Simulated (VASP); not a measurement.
# Cs3Sc (I4/mmm) in VASP: single point with PBE

Aim: the single point of Cs3Sc with PBE.

All numbers are computed with VASP 6.6.1; they aren't measurements. Logs are shortened: lines on timing, memory, paths and dates and some standing lists are left out, and cuts for length are marked.

## (1) The cell of the first run

It takes space group I4/mmm (No. 139, tetragonal). Conventional cell: a = 6.870 Å, b = 6.870 Å, c = 12.342 Å, α = 90.00°, β = 90.00°, γ = 90.00°.

## (2) Single point, PBE

File INCAR:

```
SYSTEM = Cs3Sc
PREC     = Accurate       ! precision mode
ENCUT    = 520            ! plane-wave cutoff, eV
EDIFF    = 1E-6           ! SCF threshold, eV
ISMEAR   = 0              ! smearing method
SIGMA    = 0.1            ! smearing width, eV
LREAL    = .False.        ! projectors in reciprocal space
LASPH    = .True.         ! aspherical terms in the spheres
NELM     = 80             ! most SCF steps
ALGO     = Fast           ! electronic algorithm
ISIF     = 2              ! what is computed and relaxed
LWAVE    = .False.        ! write WAVECAR
LCHARG   = .False.        ! write CHGCAR
GGA      = PE             ! functional
NBANDS   = 27             ! bands
```

File KPOINTS:

```
Automatic mesh
0
Gamma
  10 10 10
  0 0 0
```

File POSCAR:

```
Cs3Sc
1.0
   -3.4350549167      3.4350549167      6.1709893291
    3.4350549167     -3.4350549167      6.1709893291
    3.4350549167      3.4350549167     -6.1709893291
Cs Sc
3 1
Direct
    0.5000000000      0.5000000000      0.0000000000
    0.2500000000      0.7500000000      0.5000000000
    0.7500000000      0.2500000000      0.5000000000
    0.0000000000      0.0000000000      0.0000000000
```

Potentials or basis: VASP PAW PBE potentials, release 64 (Cs_sv, Sc_sv).

The run is started by

```
> cat potpaw_PBE.64/Cs_sv/POTCAR potpaw_PBE.64/Sc_sv/POTCAR > POTCAR
> mpirun -np 1 vasp_std > vasp.out
```

OUTCAR:

```text
SYSTEM = Cs3Sc
   PREC = Accurate
   ENCUT = 520
   EDIFF = 1E-6
   ISMEAR = 0
   LREAL = .False.
   LASPH = .True.
   NELM = 80
   ISIF = 2
   GGA = PE

 ion  position               nearest neighbor table
   1  0.500  0.500  0.000-
   2  0.250  0.750  0.500-
   3  0.750  0.250  0.500-
   4  0.000  0.000  0.000-

  LATTYP: Found a body centered tetragonal cell.
 ALAT       =     6.8701098334
 C/A-ratio  =     1.7964747227

  Lattice vectors:

 A1 = (  -3.4350549167,   3.4350549167,   6.1709893291)
 A2 = (   3.4350549167,  -3.4350549167,   6.1709893291)
 A3 = (   3.4350549167,   3.4350549167,  -6.1709893291)

Analysis of symmetry for initial positions (statically):
=====================================================================
 Subroutine PRICEL returns:
 Original cell was already a primitive cell.

 Routine SETGRP: Setting up the symmetry group for a
 body centered tetragonal supercell.

 Subroutine GETGRP returns: Found 16 space group operations
 (whereof 16 operations were pure point group operations)
 out of a pool of 16 trial point group operations.

The static configuration has the point symmetry D_4h.

Analysis of symmetry for dynamics (positions and initial velocities):
=====================================================================
 Subroutine PRICEL returns:
 Original cell was already a primitive cell.

 Routine SETGRP: Setting up the symmetry group for a
 body centered tetragonal supercell.

 Subroutine GETGRP returns: Found 16 space group operations
 (whereof 16 operations were pure point group operations)
 out of a pool of 16 trial point group operations.

The dynamic configuration has the point symmetry D_4h.

 Subroutine INISYM returns: Found 16 space group operations
 (whereof 16 operations are pure point group operations),
 and found     1 'primitive' translations

----------------------------------------------------------------------------------------

                                     Primitive cell

  volume of cell :     291.2609

  direct lattice vectors                    reciprocal lattice vectors
    -3.435054917  3.435054917  6.170989329     0.000000000  0.145558080  0.081024285
     3.435054917 -3.435054917  6.170989329     0.145558080  0.000000000  0.081024285
     3.435054917  3.435054917 -6.170989329     0.145558080  0.145558080  0.000000000

  length of vectors
     7.853681548  7.853681548  7.853681548     0.166589584  0.166589584  0.205850212

  position of ions in fractional coordinates (direct lattice)
     0.500000000  0.500000000  0.000000000
     0.250000000  0.750000000  0.500000000
     0.750000000  0.250000000  0.500000000
     0.000000000  0.000000000  0.000000000

  ion indices of the primitive-cell ions
   primitive index   ion index
                 1           1
                 2           2
                 3           3
                 4           4

----------------------------------------------------------------------------------------

 KPOINTS: Automatic mesh

Automatic generation of k-mesh.
 Grid dimensions read from file:
 generate k-points for:   10   10   10

 Generating k-lattice:

  Cartesian coordinates                     Fractional coordinates (reciprocal lattice)
     0.000000000  0.014555808  0.008102429     0.100000000  0.000000000 -0.000000000
     0.014555808  0.000000000  0.008102429     0.000000000  0.100000000 -0.000000000
     0.014555808  0.014555808  0.000000000     0.000000000  0.000000000  0.100000000

  Length of vectors
     0.016658958  0.016658958  0.020585021

  Shift w.r.t. Gamma in fractional coordinates (k-lattice)
     0.000000000  0.000000000  0.000000000

 Subroutine IBZKPT returns following result:
 ===========================================

 Found    102 irreducible k-points:

 Following reciprocal coordinates:
            Coordinates               Weight
  0.000000  0.000000  0.000000      1.000000
  0.100000 -0.000000  0.000000      8.000000
  0.200000 -0.000000  0.000000      8.000000
  0.300000  0.000000  0.000000      8.000000
  0.400000 -0.000000  0.000000      8.000000
  0.500000 -0.000000  0.000000      4.000000
[... 16 lines left out ...]
  0.300000  0.300000  0.000000      8.000000
  0.400000  0.300000  0.000000     16.000000
 [... further k-points ...]
   k-points           NKPTS =    102   k-points in BZ     NKDIM =    102   number of bands    NBANDS=     27
   number of dos      NEDOS =    301   number of ions     NIONS =      4
   total plane-waves  NPLWV = 216000
   dimension x,y,z NGX =    60 NGY =   60 NGZ =   60
   dimension x,y,z NGXF=   120 NGYF=  120 NGZF=  120
   ions per type =               3   1
   NGX,Y,Z   is equivalent  to a cutoff of  12.70, 12.70, 12.70 a.u.
   NGXF,Y,Z  is equivalent  to a cutoff of  25.40, 25.40, 25.40 a.u.
 SYSTEM =  Cs3Sc
   PREC   = accura    normal or accurate (medium, high low for compatibility)
   ISTART =      0    job   : 0-new  1-cont  2-samecut
   ICHARG =      2    charge: 1-file 2-atom 10-const
   ISPIN  =      1    spin polarized calculation?
   LNONCOLLINEAR =      F non collinear calculations
   LSORBIT =      F    spin-orbit coupling
   LASPH  =      T    aspherical Exc in radial PAW
   ENCUT  =  520.0 eV  38.22 Ry    6.18 a.u.  14.60 14.60 14.60*2*pi/ulx,y,z
   NELM   =     80;   NELMIN=  2; NELMDL= -5     # of ELM steps
   EDIFF  = 0.1E-05   stopping-criterion for ELM
   LREAL  =      F    real-space projection
   EDIFFG = 0.1E-04   stopping-criterion for IOM
   NSW    =      0    number of steps for IOM
   IBRION =     -1    ionic relax: 0-MD 1-quasi-New 2-CG
   NFREE  =      0    steps in history (QN), initial steepest desc. (CG)
   ISIF   =      2    stress and relaxation
   ISYM   =      2    0-nonsym 1-usesym 2-fastsym
   POTIM  = 0.5000    time-step for ionic-motion
   TEBEG  =    0.0;   TEEND  =   0.0 temperature during run
   PSTRESS=    0.0 pullay stress
   NELECT =      38.0000    total number of electrons
   NUPDOWN=      -1.0000    fix difference up-down
   EMIN   =  10.00;   EMAX   =-10.00  energy-range for DOS
   EFERMI =   0.00;   METHOD = LEGACY
   ISMEAR =     0;   SIGMA  =   0.10  broadening in eV -4-tet -1-fermi 0-gaus
   EFERMI_NEDOS =   21; number of points for ismear=-14 and -15
   IALGO  =     68    algorithm
   IMIX   =      4    mixing-type and parameters
     AMIX     =   0.40;   BMIX     =  1.00
     AMIX_MAG =   1.60;   BMIX_MAG =  1.00
  volume/ion in A,a.u.               =      72.82       491.38
  Fermi-wavevector in a.u.,A,eV,Ry     =   0.830313  1.569065  9.380130  0.689420
  Thomas-Fermi vector in A             =   1.943009
   LORBIT       =      0    0 simple, 1 ext, 2 COOP (PROOUT), +10 PAW based schemes
   GGA     = PE    functional components
   LHFCALC =     F    Hartree Fock is set to
   AEXX    =    0.0000 exact exchange contribution
   IVDW    =     0    specifies the selected vdW correction
   LEPSILON=     F    determine dielectric tensor
   LRPA    =     F    only Hartree local field effects (RPA)
 non-spin polarized calculation
 RMM-DIIS sequential band-by-band and
 Gauss-broadening in eV      SIGMA  =   0.10
  energy-cutoff  :      520.00
  volume of cell :      291.26
 maximum number of plane-waves:      7867
   NGX = 29   NGY = 29   NGZ = 29

 number of electron      38.0000000 magnetization

 Free energy of the ion-electron system (eV)
  ---------------------------------------------------
  ext. energy  EPLUGINS =         0.00000000
  ---------------------------------------------------
  free energy    TOTEN  =        -6.07104686 eV

  energy without entropy =       -6.00855590  energy(sigma->0) =       -6.03980138

 E-fermi :   1.1681     XC(G=0):  -6.5719

 val. band max:        1.1672167078   @ k =   0.2000   0.2000   0.0000
 cond. band min:       1.1703344108   @ k =  -0.2000  -0.2000   0.1000
 fundamental gap:      0.0031177029
 Fermi energy:         1.1681019345

 k-point     1 :       0.0000    0.0000    0.0000
  band No.  band energies     occupation
      1     -50.0815      2.00000
      2     -28.6987      2.00000
      3     -28.6987      2.00000
      4     -28.6572      2.00000
      5     -22.3158      2.00000
      6     -22.1174      2.00000
[... 19 lines left out ...]
     26       2.2393      0.00000
     27       3.4412      0.00000

 k-point     2 :       0.1000   -0.0000    0.0000
  band No.  band energies     occupation
      1     -50.0815      2.00000
      2     -28.6987      2.00000
      3     -28.6987      2.00000
      4     -28.6572      2.00000
      5     -22.3155      2.00000
      6     -22.1171      2.00000
[... 19 lines left out ...]
     26       2.3718      0.00000
     27       3.5235      0.00000

 k-point     3 :       0.2000   -0.0000    0.0000
  band No.  band energies     occupation
      1     -50.0815      2.00000
      2     -28.6987      2.00000
      3     -28.6987      2.00000
      4     -28.6572      2.00000
      5     -22.3148      2.00000
      6     -22.1163      2.00000
[... 19 lines left out ...]
     26       2.5486      0.00000
     27       3.1923      0.00000

 k-point     4 :       0.3000    0.0000    0.0000
  band No.  band energies     occupation
      1     -50.0815      2.00000
      2     -28.6987      2.00000
      3     -28.6987      2.00000
      4     -28.6572      2.00000
      5     -22.3140      2.00000
      6     -22.1149      2.00000
[... 19 lines left out ...]
     26       2.9518      0.00000
     27       3.0823      0.00000

 k-point     5 :       0.4000   -0.0000    0.0000
  band No.  band energies     occupation
      1     -50.0815      2.00000
      2     -28.6987      2.00000
      3     -28.6987      2.00000
      4     -28.6572      2.00000
      5     -22.3133      2.00000
      6     -22.1128      2.00000
[... 19 lines left out ...]
     26       2.6929      0.00000
     27       3.0612      0.00000

 k-point     6 :       0.5000   -0.0000    0.0000
  band No.  band energies     occupation
      1     -50.0815      2.00000
      2     -28.6987      2.00000
      3     -28.6987      2.00000
      4     -28.6572      2.00000
      5     -22.3130      2.00000
      6     -22.1106      2.00000
[... 444 lines left out ...]
      1     -50.0815      2.00000
      2     -28.6987      2.00000
      3     -28.6987      2.00000
      4     -28.6572      2.00000
      5     -22.3138      2.00000
      6     -22.1139      2.00000
[... 19 lines left out ...]
     26       2.5466      0.00000
     27       3.4617      0.00000

 k-point    22 :      -0.2000    0.2000    0.0000
  band No.  band energies     occupation
      1     -50.0815      2.00000
      2     -28.6987      2.00000
      3     -28.6987      2.00000
      4     -28.6572      2.00000
      5     -22.3145      2.00000
      6     -22.1151      2.00000
[... 19 lines left out ...]
     26       2.4539      0.00000
     27       3.0750      0.00000

 k-point    23 :       0.3000    0.3000    0.0000
  band No.  band energies     occupation
      1     -50.0815      2.00000
      2     -28.6987      2.00000
      3     -28.6987      2.00000
      4     -28.6572      2.00000
      5     -22.3126      2.00000
      6     -22.1136      2.00000
[... 19 lines left out ...]
     26       2.4982      0.00000
     27       3.1622      0.00000

 k-point    24 :       0.4000    0.3000    0.0000
  band No.  band energies     occupation
      1     -50.0815      2.00000
      2     -28.6987      2.00000
      3     -28.6987      2.00000
      4     -28.6572      2.00000
      5     -22.3123      2.00000
      6     -22.1122      2.00000
[... 19 lines left out ...]
     26       2.4410      0.00000
     27       3.1147      0.00000

 [... further k-points ...]

------------------------ aborting loop because EDIFF is reached ----------------------------------------

  FORCE on cell =-STRESS in cart. coord.  units (eV):
  Direction    XX          YY          ZZ          XY          YZ          ZX
  --------------------------------------------------------------------------------------
  -------------------------------------------------------------------------------------
  Total        0.1770054      0.1770054      0.1655217      0.0000000      0.0000000      0.0000000
  in kB        0.9736769      0.9736769      0.9105071      0.0000000      0.0000000      0.0000000
  external PRESSURE =       0.9526203 kB  Pullay stress =       0.0000000 kB

 VOLUME and BASIS-vectors are now :
 -----------------------------------------------------------------------------
  energy-cutoff  :      520.00
  volume of cell :      291.26
      direct lattice vectors                 reciprocal lattice vectors
    -3.435054917  3.435054917  6.170989329     0.000000000  0.145558080  0.081024285
     3.435054917 -3.435054917  6.170989329     0.145558080  0.000000000  0.081024285
     3.435054917  3.435054917 -6.170989329     0.145558080  0.145558080  0.000000000

 POSITION                                       TOTAL-FORCE (eV/Angst)
 -----------------------------------------------------------------------------------
      0.00000      0.00000      6.17099         0.000000     -0.000000      0.000000
      3.43505      0.00000      3.08549        -0.000000      0.000000      0.000000
      0.00000      3.43505      3.08549        -0.000000     -0.000000     -0.000000
      0.00000      0.00000      0.00000         0.000000     -0.000000      0.000000
 -----------------------------------------------------------------------------------
    total drift:                               -0.000000     -0.000000      0.000000

  FREE ENERGIE OF THE ION-ELECTRON SYSTEM (eV)
  ---------------------------------------------------
  free  energy   TOTEN  =        -6.0710468631 eV

  energy  without entropy=       -6.0085558992  energy(sigma->0) =       -6.03980138
```

Wall time 56 min (1 thread of Intel Xeon 8259CL, shared host); peak memory 0.97 GiB.

What came out:

- Free energy: -6.0710 eV
- Pressure: 0.1 GPa
- Band gap on the k mesh: zero (bands 19 and 20 overlap by 0.34 eV)

Levels at points of the mesh, in eV from the Fermi level:
```tsv
k point	band 15	band 16	band 17	band 18	band 19	band 20	band 21	band 22	band 23	band 24
(0.00, 0.00, 0.00)	-10.01	-10.01	-2.45	-0.17	0.06	0.10	0.27	0.27	0.43	0.82
(0.50, 0.00, 0.00)	-10.07	-10.00	-1.62	-0.68	0.11	0.15	0.23	0.25	0.30	0.34
(0.50, 0.50, 0.00)	-10.01	-9.99	-1.51	-0.28	-0.18	-0.13	0.25	0.29	0.32	0.78
(0.50, 0.50, 0.50)	-10.03	-10.03	-1.70	-0.77	-0.22	-0.22	0.16	0.16	0.19	1.05
```

Caveat: spin-orbit coupling is left out, which moves the levels of the heavy elements.
